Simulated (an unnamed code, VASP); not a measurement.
## Sr in VASP and in the unnamed code

```
Sr
1.0
     2.03282   -3.50150    0.00000
     2.03282    3.50150    0.00000
     0.00000    0.00000    6.71234
Sr
2
Direct
  0.83559 0.16441 0.25000
  0.16441 0.83559 0.75000
```

Alike in both runs: task single point; functional PBE; k mesh 12 × 12 × 6; occupations gaussian, width 0.1 eV; no spin polarisation.

```csv
,VASP,unnamed code
version,VASP 6.6.1,unnamed code
potentials or method,"VASP PAW PBE potentials, release 64 (Sr_sv)","scalar-relativistic, plane waves, PAW"
plane-wave cutoff (eV),520,420
valence electrons in the cell,20,20
```

```tsv
	VASP	unnamed code	unnamed code less VASP
gap on the k mesh at the Fermi level (eV)	none	none	-
pressure (GPa)	2.1	2.1	-0.01
traceless stress, the component that is largest in VASP (GPa)	0.19	0.19	-0.001
rms of the force components (eV/Å)	0.008	0.008	-0.0001
```

Atom by atom the forces differ by 0.000 eV/Å (rms over components). A gap of «none» marks a metal or a gap that the smearing closes. The functional is the same, so the differences come from potentials, cutoffs and numerics.
